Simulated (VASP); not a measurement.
Crystal: MnHg.

```xyz
2
Lattice="3.2880 0.0000 0.0000 0.0000 3.2880 0.0000 0.0000 0.0000 3.3130" Properties=species:S:1:pos:R:3 pbc="T T T"
Hg    0.0000    0.0000    0.0000
Mn    1.6440    1.6440    1.6565
```

Base run:

```yaml
Program: VASP 6.6.1
Functional: PBE
Potentials_or_basis: VASP PAW PBE potentials, release 64 (Hg, Mn_pv)
Cutoff: 520 eV
k_mesh: 9 × 9 × 9
Occupations: fermi-dirac, width 0.1 eV
Spin: collinear spin, ferromagnetic start
Starting_moments: "[0.0, 0.45] μB"
```

Its results: pressure 1.9 GPa; site moments Hg -0.06; Mn +3.75 μB.

The run is repeated on the same cell with these changes: moments at the start from [0.0, 0.45] to [0.0, 2.28]; fixed moment from none to 2.28 μB. What comes out?

Pressure -7.3 GPa; site moments Hg -0.12; Mn +2.47 μB.

Caveats: the cell stands under tension (at least some runs); the total moment is fixed, so each spin has its own Fermi level and the state may be an excited one (at least some runs).

Cost: of two timed runs behind this (PBE single point; inputs of 2 atoms), the shorter took 2.3 min of wall time and the longer 2.8 min, on one MPI rank of AMD EPYC 9755. Launch command: `mpirun -np 1 vasp_std > vasp.out`. The hosts were shared with other jobs.
